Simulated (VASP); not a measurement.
A run of VASP 6.6.1 is set up as follows.

The input INCAR:

```
PREC = Accurate
ENCUT = 500
EDIFF = 1E-6
ISMEAR = 0
SIGMA = 0.024
LREAL = False
LASPH = True
NELM = 120
ALGO = Normal
ISIF = 2
LWAVE = False
LCHARG = True
GGA = PE
LELF = True
LVHAR = True
NBANDS = 17
GGA_COMPAT = False
```

File KPOINTS:

```
Automatic mesh
0
Gamma
  8 8 7
```

POSCAR

```
PbS
1.0
    4.0896976867      0.0000000000      0.0000000000
   -2.0448488433      3.5417820905      0.0000000000
    0.0000000000      0.0000000000      3.7881670000
Pb S
1 1
Direct
    0.0000000000      0.0000000000      0.0000000000
    0.6666666667      0.3333333333      0.5000000000
```

Potentials or basis: VASP PAW PBE potentials, release 64 (Pb_d, S).

Command:

```console
$ cat potpaw_PBE.64/Pb_d/POTCAR potpaw_PBE.64/S/POTCAR > POTCAR
$ mpirun -np 1 vasp_std > vasp.out
```

**Question.** Estimate the pressure.

**Answer.** 0.0 GPa.

**Question.** Predict the band gap on the k mesh.

**Answer.** 0.21 eV (least direct gap 1.65 eV).

Caveat: spin-orbit coupling is left out, which moves the levels of the heavy elements. A k mesh can miss the band edges.

Cost: the PBE single point behind this (2 atoms in its input) took 30 s (wall time) on one MPI rank of Intel Xeon 8259CL. The host was shared with other jobs, which can slow a run.
